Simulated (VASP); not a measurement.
# Pb (Pm-3m) in VASP: a series of runs

Pb is run at these levels: PBEsol; tasks: relaxation of cell and atoms, single point.

Program: VASP 6.6.1. These are calculated values, not measurements. Logs are shortened: lines on timing, memory, paths and dates and some standing lists are left out, and cuts for length are marked.

## (1) The cell of the first run

Symmetry: Pm-3m, No. 221, cubic system. Conventional cell: a = 3.200 Å, b = 3.200 Å, c = 3.200 Å, α = 90.00°, β = 90.00°, γ = 90.00°. Within 4.2 Å of Pb (site symmetry m-3m) lie 6 Pb at 3.20 Å.

This isn't the form of Pb at room conditions, which is fcc.

## (2) Relaxation of cell and atoms, PBEsol

INCAR reads:

```
PREC = Accurate
ENCUT = 500
EDIFF = 1E-7
ISMEAR = -1
SIGMA = 0.1
LREAL = False
LASPH = True
NELM = 120
ALGO = Normal
ISIF = 3
LWAVE = False
LCHARG = False
GGA = PS
IBRION = 2
NSW = 80
EDIFFG = -0.01
GGA_COMPAT = False
NELMIN = 4
```

KPOINTS reads:

```
Automatic mesh
0
Gamma
  10 10 10
```

POSCAR reads:

```
Pb
1.0
    3.1996586799      0.0000000000      0.0000000000
    0.0000000000      3.1996586799      0.0000000000
    0.0000000000      0.0000000000      3.1996586799
Pb
1
Direct
    0.0000000000      0.0000000000      0.0000000000
```

Potentials or basis: VASP PAW PBE potentials, release 64 (Pb_d).

Command:

```console
> cat potpaw_PBE.64/Pb_d/POTCAR > POTCAR
> mpirun -np 1 vasp_std > vasp.out
```

OUTCAR:

```text
PREC = Accurate
   ENCUT = 500
   EDIFF = 1E-7
   ISMEAR = -1
   LREAL = False
   LASPH = True
   NELM = 120
   ISIF = 3
   GGA = PS
   IBRION = 2
   NSW = 80
   EDIFFG = -0.01
   NELMIN = 4

 ion  position               nearest neighbor table
   1  0.000  0.000  0.000-

  LATTYP: Found a simple cubic cell.
 ALAT       =     3.1996586799

  Lattice vectors:

 A1 = (   3.1996586799,   0.0000000000,   0.0000000000)
 A2 = (   0.0000000000,   3.1996586799,   0.0000000000)
 A3 = (   0.0000000000,   0.0000000000,   3.1996586799)

Analysis of symmetry for initial positions (statically):
=====================================================================
 Subroutine PRICEL returns:
 Original cell was already a primitive cell.

 Routine SETGRP: Setting up the symmetry group for a
 simple cubic supercell.

 Subroutine GETGRP returns: Found 48 space group operations
 (whereof 48 operations were pure point group operations)
 out of a pool of 48 trial point group operations.

The static configuration has the point symmetry O_h .

Analysis of symmetry for dynamics (positions and initial velocities):
=====================================================================
 Subroutine PRICEL returns:
 Original cell was already a primitive cell.

 Routine SETGRP: Setting up the symmetry group for a
 simple cubic supercell.

 Subroutine GETGRP returns: Found 48 space group operations
 (whereof 48 operations were pure point group operations)
 out of a pool of 48 trial point group operations.

The dynamic configuration has the point symmetry O_h .

 Subroutine INISYM returns: Found 48 space group operations
 (whereof 48 operations are pure point group operations),
 and found     1 'primitive' translations

----------------------------------------------------------------------------------------

                                     Primitive cell

  volume of cell :      32.7575

  direct lattice vectors                    reciprocal lattice vectors
     3.199658680  0.000000000  0.000000000     0.312533336  0.000000000  0.000000000
[... 91 lines left out ...]
   ISYM   =      2    0-nonsym 1-usesym 2-fastsym
   POTIM  = 0.5000    time-step for ionic-motion
   TEBEG  =    0.0;   TEEND  =   0.0 temperature during run
   PSTRESS=    0.0 pullay stress
   NELECT =      14.0000    total number of electrons
   NUPDOWN=      -1.0000    fix difference up-down
   EMIN   =  10.00;   EMAX   =-10.00  energy-range for DOS
   EFERMI =   0.00;   METHOD = LEGACY
   ISMEAR =    -1;   SIGMA  =   0.10  broadening in eV -4-tet -1-fermi 0-gaus
   EFERMI_NEDOS =   21; number of points for ismear=-14 and -15
   IALGO  =     38    algorithm
   IMIX   =      4    mixing-type and parameters
     AMIX     =   0.40;   BMIX     =  1.00
     AMIX_MAG =   1.60;   BMIX_MAG =  1.00
  volume/ion in A,a.u.               =      32.76       221.06
  Fermi-wavevector in a.u.,A,eV,Ry     =   1.233144  2.330305 20.689625  1.520645
  Thomas-Fermi vector in A             =   2.367886
   LORBIT       =      0    0 simple, 1 ext, 2 COOP (PROOUT), +10 PAW based schemes
   GGA     = PS    functional components
   LHFCALC =     F    Hartree Fock is set to
   AEXX    =    0.0000 exact exchange contribution
   IVDW    =     0    specifies the selected vdW correction
   LEPSILON=     F    determine dielectric tensor
   LRPA    =     F    only Hartree local field effects (RPA)
 conjugate gradient relaxation of ions
 non-spin polarized calculation
  energy-cutoff  :      500.00
  volume of cell :       32.76
 maximum number of plane-waves:       852
 NGX is ok and might be reduce to    24

--------------------------------------- Ionic step        1  -------------------------------------------

 number of electron      14.0000008 magnetization

 Free energy of the ion-electron system (eV)
  ---------------------------------------------------
  ext. energy  EPLUGINS =         0.00000000
  ---------------------------------------------------
  free energy    TOTEN  =        -3.82304123 eV

  energy without entropy =       -3.80292838  energy(sigma->0) =       -3.81298480

------------------------ aborting loop because EDIFF is reached ----------------------------------------

  FORCE on cell =-STRESS in cart. coord.  units (eV):
  Direction    XX          YY          ZZ          XY          YZ          ZX
  --------------------------------------------------------------------------------------
  -------------------------------------------------------------------------------------
  Total       -0.1594360     -0.1594360     -0.1594360     -0.0000000     -0.0000000      0.0000000
  in kB       -7.7980478     -7.7980478     -7.7980478     -0.0000000     -0.0000000      0.0000000
  external PRESSURE =      -7.7980478 kB  Pullay stress =       0.0000000 kB
[... 57 lines left out ...]
--------------------------------------- Ionic step        3  -------------------------------------------

 number of electron      14.0000002 magnetization

 Free energy of the ion-electron system (eV)
  ---------------------------------------------------
  ext. energy  EPLUGINS =         0.00000000
  ---------------------------------------------------
  free energy    TOTEN  =        -3.82460619 eV

  energy without entropy =       -3.80504594  energy(sigma->0) =       -3.81482606

 E-fermi :   6.1998     XC(G=0):  -9.9703

 val. band max:        6.1912676062   @ k =   0.5000   0.5000   0.4000
 cond. band min:       6.2307012169   @ k =   0.3000   0.3000   0.1000
 fundamental gap:      0.0394336106
 Fermi energy:         6.1997961967

 k-point     1 :       0.0000    0.0000    0.0000
  band No.  band energies     occupation
      1     -10.9836      2.00000
      2     -10.9836      2.00000
      3     -10.3180      2.00000
      4     -10.3180      2.00000
      5     -10.3180      2.00000
      6      -5.2916      2.00000
      7      11.3301      0.00000
      8      11.3301      0.00000
      9      11.3301      0.00000
     10      14.3361      0.00000
     11      15.7878      0.00000
[... 309 lines left out ...]
 k-point    24 :       0.3000    0.1000    0.1000
  band No.  band energies     occupation
      1     -10.8872      2.00000
      2     -10.6289      2.00000
      3     -10.4591      2.00000
      4     -10.4550      2.00000
      5     -10.3426      2.00000
      6      -3.7047      2.00000
      7       5.0385      1.99998
      8      11.0426      0.00000
      9      11.2631      0.00000
     10      17.2506      0.00000
     11      17.4984      0.00000

 [... further k-points ...]
[... 5 lines left out ...]
  --------------------------------------------------------------------------------------
  -------------------------------------------------------------------------------------
  Total       -0.0000948     -0.0000948     -0.0000948      0.0000000      0.0000000      0.0000000
  in kB       -0.0047271     -0.0047271     -0.0047271      0.0000000      0.0000000      0.0000000
  external PRESSURE =      -0.0047271 kB  Pullay stress =       0.0000000 kB
[... 16 lines left out ...]
  FREE ENERGIE OF THE ION-ELECTRON SYSTEM (eV)
  ---------------------------------------------------
  free  energy   TOTEN  =        -3.8246061853 eV

  energy  without entropy=       -3.8050459433  energy(sigma->0) =       -3.81482606

 reached required accuracy - stopping structural energy minimisation
```

OSZICAR:

```text
N       E                     dE             d eps       ncg     rms          rms(c)
DAV:   1     0.103362984978E+03    0.10336E+03   -0.71945E+03  1238   0.141E+03
DAV:   2     0.102866496626E+01   -0.10233E+03   -0.10027E+03  1256   0.327E+02
DAV:   3    -0.371220759598E+01   -0.47409E+01   -0.47104E+01  1478   0.822E+01
DAV:   4    -0.383276732128E+01   -0.12056E+00   -0.12053E+00  1438   0.145E+01
[... 23 lines left out ...]
DAV:   4    -0.382460777067E+01    0.27430E-05   -0.17096E-05  1250   0.488E-02    0.406E-03
DAV:   5    -0.382460606793E+01    0.17027E-05   -0.81402E-06  1256   0.303E-02    0.267E-03
DAV:   6    -0.382460596592E+01    0.10202E-06   -0.75570E-07  1397   0.181E-02    0.499E-04
DAV:   7    -0.382460616898E+01   -0.20306E-06   -0.59242E-08   884   0.276E-03    0.114E-04
DAV:   8    -0.382460618528E+01   -0.16300E-07   -0.42585E-09   619   0.699E-04
   3 F= -.38246062E+01 E0= -.38148261E+01  d E =-.156496E-02
```

Run time: 18 s. Hardware: 1 thread of Intel Xeon 8481C, shared host; peak memory 0.15 GiB.

Results:

```
Free energy                           : -3.8246 eV
Relaxed volume                        : 32.13 Å³/atom
Relaxed cell                          : a = 3.179 Å, b = 3.179 Å, c = 3.179 Å, α = 90.00°, β = 90.00°, γ = 90.00°
Space group after relaxing (to 0.1 Å) : Pm-3m (No. 221)
Energy gained by relaxing             : 1.6 meV/atom
Ionic steps                           : 3
Pressure after relaxing               : 0.0 GPa
Band gap on the k mesh                : zero (bands 7 and 8 overlap by 7.03 eV)
```

The path:
| step | energy change (eV) | largest force (eV/Å) | pressure (GPa) | volume (Å³) |
| --- | --- | --- | --- | --- |
| 1 | 0.0000 | 0.0000 | -0.78 | 32.76 |
| 2 | -0.0015 | 0.0000 | 0.17 | 32.01 |
| 3 | -0.0016 | 0.0000 | 0.00 | 32.13 |

Final structure:
```xyz
1
Lattice="3.1791 0.0000 0.0000 0.0000 3.1791 0.0000 0.0000 0.0000 3.1791" Properties=species:S:1:pos:R:3 pbc="T T T"
Pb    0.0000    0.0000    0.0000
```

Caveat: the PAW data sets were made with another functional, which shifts forces and pressure a little; spin-orbit coupling is left out, which moves the levels of the heavy elements.

## (3) Single point, PBEsol

This run uses another cell than the first one, of 32.18 Å³/atom.

INCAR reads:

```
SYSTEM = Pb
PREC = Accurate
ENCUT = 500
EDIFF = 1E-6
ISMEAR = -1
SIGMA = 0.1
LREAL = .False.
LASPH = .True.
NELM = 120
ALGO = Normal
ISIF = 2
LWAVE = .False.
LCHARG = .True.
GGA = PS
LELF = .True.
LVHAR = .True.
NBANDS = 13
GGA_COMPAT = .False.
```

KPOINTS reads:

```
Automatic mesh
0
Gamma
  10 10 10
  0 0 0
```

POSCAR reads:

```
Pb
1.0
    3.1807703396      0.0000000000      0.0000000000
    0.0000000000      3.1807703396      0.0000000000
    0.0000000000      0.0000000000      3.1807703396
Pb
1
Direct
    0.0000000000      0.0000000000      0.0000000000
```

Potentials or basis: VASP PAW PBE potentials, release 64 (Pb_d).

Command:

```console
> cat potpaw_PBE.64/Pb_d/POTCAR > POTCAR
> mpirun -np 1 vasp_std > vasp.out
```

OUTCAR:

```text
SYSTEM = Pb
   PREC = Accurate
   ENCUT = 500
   EDIFF = 1E-6
   ISMEAR = -1
   LREAL = .False.
   LASPH = .True.
   NELM = 120
   ISIF = 2
   GGA = PS

 ion  position               nearest neighbor table
   1  0.000  0.000  0.000-

  LATTYP: Found a simple cubic cell.
 ALAT       =     3.1807703396

  Lattice vectors:

 A1 = (   3.1807703396,   0.0000000000,   0.0000000000)
 A2 = (   0.0000000000,   3.1807703396,   0.0000000000)
 A3 = (   0.0000000000,   0.0000000000,   3.1807703396)

Analysis of symmetry for initial positions (statically):
=====================================================================
 Subroutine PRICEL returns:
 Original cell was already a primitive cell.

 Routine SETGRP: Setting up the symmetry group for a
 simple cubic supercell.

 Subroutine GETGRP returns: Found 48 space group operations
 (whereof 48 operations were pure point group operations)
 out of a pool of 48 trial point group operations.

The static configuration has the point symmetry O_h .

Analysis of symmetry for dynamics (positions and initial velocities):
=====================================================================
 Subroutine PRICEL returns:
[... 160 lines left out ...]
 Fermi energy:         6.1833582574

 k-point     1 :       0.0000    0.0000    0.0000
  band No.  band energies     occupation
      1     -10.9969      2.00000
      2     -10.9969      2.00000
      3     -10.3341      2.00000
      4     -10.3341      2.00000
      5     -10.3341      2.00000
      6      -5.2979      2.00000
      7      11.3082      0.00000
      8      11.3082      0.00000
      9      11.3082      0.00000
     10      14.3087      0.00000
     11      15.7630      0.00000
     12      15.7630      0.00000
     13      24.4817      0.00000
[... 354 lines left out ...]
  band No.  band energies     occupation
      1     -10.9010      2.00000
      2     -10.6436      2.00000
      3     -10.4746      2.00000
      4     -10.4706      2.00000
      5     -10.3587      2.00000
      6      -3.7142      2.00000
      7       5.0240      1.99998
      8      11.0197      0.00000
      9      11.2404      0.00000
     10      17.2240      0.00000
     11      17.4757      0.00000
     12      19.5201      0.00000
     13      19.6627      0.00000

 [... further k-points ...]
[... 5 lines left out ...]
  --------------------------------------------------------------------------------------
  -------------------------------------------------------------------------------------
  Total       -0.0144834     -0.0144834     -0.0144834      0.0000000     -0.0000000      0.0000000
  in kB       -0.7210835     -0.7210835     -0.7210835      0.0000000     -0.0000000      0.0000000
  external PRESSURE =      -0.7210835 kB  Pullay stress =       0.0000000 kB

 VOLUME and BASIS-vectors are now :
 -----------------------------------------------------------------------------
  energy-cutoff  :      500.00
  volume of cell :       32.18
      direct lattice vectors                 reciprocal lattice vectors
     3.180770340  0.000000000  0.000000000     0.314389250  0.000000000  0.000000000
     0.000000000  3.180770340  0.000000000     0.000000000  0.314389250  0.000000000
     0.000000000  0.000000000  3.180770340     0.000000000  0.000000000  0.314389250

 POSITION                                       TOTAL-FORCE (eV/Angst)
 -----------------------------------------------------------------------------------
      0.00000      0.00000      0.00000         0.000000      0.000000      0.000000
 -----------------------------------------------------------------------------------
    total drift:                                0.000000     -0.000000      0.000000

  FREE ENERGIE OF THE ION-ELECTRON SYSTEM (eV)
  ---------------------------------------------------
  free  energy   TOTEN  =        -3.8242898484 eV

  energy  without entropy=       -3.8046844612  energy(sigma->0) =       -3.81448715
```

OSZICAR:

```text
N       E                     dE             d eps       ncg     rms          rms(c)
DAV:   1     0.110521767108E+03    0.11052E+03   -0.70969E+03  1479   0.122E+03
DAV:   2     0.162974371818E+01   -0.10889E+03   -0.10533E+03  1536   0.315E+02
DAV:   3    -0.370201334820E+01   -0.53318E+01   -0.53142E+01  1826   0.754E+01
DAV:   4    -0.383482524888E+01   -0.13281E+00   -0.13277E+00  1772   0.126E+01
DAV:   5    -0.384099423925E+01   -0.61690E-02   -0.61688E-02  1992   0.253E+00    0.774E-01
DAV:   6    -0.382744456268E+01    0.13550E-01   -0.20141E-02  1779   0.256E+00    0.391E-01
DAV:   7    -0.382443073884E+01    0.30138E-02   -0.85367E-03  1851   0.158E+00    0.115E-01
DAV:   8    -0.382429524307E+01    0.13550E-03   -0.56377E-04  1931   0.388E-01    0.111E-02
DAV:   9    -0.382429096845E+01    0.42746E-05   -0.16140E-05  1890   0.702E-02    0.570E-03
DAV:  10    -0.382428972951E+01    0.12389E-05   -0.10813E-06  1227   0.100E-02    0.572E-04
DAV:  11    -0.382428984838E+01   -0.11886E-06   -0.17788E-07   923   0.707E-03
   1 F= -.38242898E+01 E0= -.38144872E+01  d E =-.196054E-01
```

Wall time 5.9 s (1 thread of Intel Xeon 8481C, shared host); peak memory 0.15 GiB.

What came out:

| Item | Value |
| --- | --- |
| Free energy | -3.8243 eV |
| Pressure | -0.1 GPa |
| Band gap on the k mesh | zero (bands 7 and 8 overlap by 7.02 eV) |

Caveat: the PAW data sets were made with another functional, which shifts forces and pressure a little; spin-orbit coupling is left out, which moves the levels of the heavy elements.

The gap in the log of VASP goes by the Fermi energy; the results here count the filled bands.